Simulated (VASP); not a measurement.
Input of a VASP 6.6.1 run:

Contents of INCAR:

```
PREC = Accurate ; ENCUT = 500
EDIFF = 1E-6 ; ISMEAR = 0
SIGMA = 0.1 ; LREAL = False
LASPH = True ; NELM = 120
ALGO = Normal ; ISIF = 2
LWAVE = False ; LCHARG = False
GGA = PE ; NBANDS = 13
GGA_COMPAT = False
```

KPOINTS

```
regular mesh
0
Gamma
  18 18 18
```

File POSCAR:

```
Mo
1.0
   -1.5801844744      1.5801844744      1.5801844744
    1.5801844744     -1.5801844744      1.5801844744
    1.5801844744      1.5801844744     -1.5801844744
Mo
1
Direct
    0.0000000000      0.0000000000      0.0000000000
```

Potentials or basis: VASP PAW PBE potentials, release 64 (Mo_sv).

Run with:

```bash
$ cat potpaw_PBE.64/Mo_sv/POTCAR > POTCAR
$ mpirun -np 1 vasp_std > vasp.out
```

Q: Estimate the band gap on the k mesh.

A: Zero (bands 7 and 8 overlap by 5.27 eV).

Q: Predict the pressure.

A: 0.6 GPa.

Time and hardware: the PBE single point behind this took 16 s of wall time on one MPI rank of Intel Xeon 8481C. The host was shared with other jobs, which can slow a run.
